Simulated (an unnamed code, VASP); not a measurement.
MoSeO: VASP beside the unnamed code

POSCAR

```
MoSeO
1.0
    3.0577182490     -0.0229328869      0.0000000000
   -1.5487195871      2.6595281247      0.0000000000
    0.0000000000      0.0000000000     30.1549739584
Mo O Se
1 1 1
Direct
    0.3342147978      0.6666985725      0.3056674968
    0.6658990185      0.3333385597      0.3422243465
    0.6665528504      0.3332962011      0.2474828314
```

The input INCAR.step1:

```
SYSTEM = MoSeO
PREC = Accurate ; ENCUT = 520
ISMEAR = 0 ; SIGMA = 0.01
LREAL = .FALSE. ; LASPH = .TRUE.
NELM = 100 ; LDIPOL = .TRUE.
IDIPOL = 3 ; DIPOL = 0.5 0.5 0.298
NBANDS = 20 ; GGA = PE
ALGO = Normal ; EDIFF = 1E-4
LWAVE = .TRUE. ; LCHARG = .FALSE.
```

INCAR.step2

```
SYSTEM = MoSeO
PREC = Accurate ; ENCUT = 520
EDIFF = 1E-6 ; ISMEAR = 0
SIGMA = 0.01 ; LREAL = .FALSE.
LASPH = .TRUE. ; NELM = 100
ALGO = Normal ; ISIF = 2
LWAVE = .FALSE. ; LCHARG = .FALSE.
LDIPOL = .TRUE. ; IDIPOL = 3
DIPOL = 0.5 0.5 0.298 ; METAGGA = R2SCAN
LMIXTAU = .TRUE. ; NBANDS = 20
ISTART = 1
```

KPOINTS

```
regular mesh
0
G
  12 12 1
  0 0 0
```

Input for the unnamed code:

```yaml
crystal:
  lattice:
    - [3.057718249, -0.0229328869, 0.0]
    - [-1.5487195871, 2.6595281247, 0.0]
    - [0.0, 0.0, 30.1549739584]
  atoms:
    - { symbol: Mo, position: [0.3342147978, 0.6666985725, 0.3056674968] }
    - { symbol: O, position: [0.6658990185, 0.3333385597, 0.3422243465] }
    - { symbol: Se, position: [0.6665528504, 0.3332962011, 0.2474828314] }
  periodic: [true, true, false]
kpoints:
  mp_grid: { grid: [12, 12, 1] }
  band_path:
    path:
      - [0.0, 0.0, 0.0]
      - [0.5, 0.0, 0.0]
      - [0.3333333333, 0.3333333333, 0.0]
      - [0.333333, 0.335937, 0.0]
    npoints: 1
hamiltonian:
  xc: r2scan
scf:
  occupations: { method: fixed }
  n_extra_bands: 4
output:
  forces: true
  stress: true
  eigenvalues: true
```

Change from the starting cell: shear_xy strain -1.5%.

Alike in both runs: task single point; functional r2SCAN; k mesh 12 × 12 × 1; no spin polarisation.

|  | VASP | unnamed code |
| --- | --- | --- |
| version | VASP 6.6.1 | unnamed code |
| potentials or method | VASP PAW PBE potentials, release 64 (Mo_sv, O, Se) | plane waves, PAW |
| plane-wave cutoff (eV) | 520 | 500 |
| occupations | gaussian, width 0.01 eV | fixed |
| valence electrons in the cell | 26 | 36 |

```tsv
	VASP	unnamed code	unnamed code less VASP
gap on the k mesh at the Fermi level (eV)	0.88	0.87	-0.003
rms of the force components (eV/Å)	0.029	0.001	-0.0276
```

VASP's potentials were made for PBE, not for r2SCAN. Atom by atom the forces differ by 0.029 eV/Å (rms over components). VASP's potentials hold 26 valence electrons a cell and the unnamed code's 36, so a difference there can come from the potentials and not from the codes.

Cost of the runs:

- unnamed code: 12 s of wall time on 4 threads of an AMD EPYC 9R45 (Zen 5), started by `dft run input.yaml --threads 4 --pin off --max-ram 5529MiB --backend cpu --events-out ev --progress --plain --runs-dir out`.

Each run was timed once on a shared host, so it is rough. A time includes anything else that the run computed. The unnamed code was a development build.
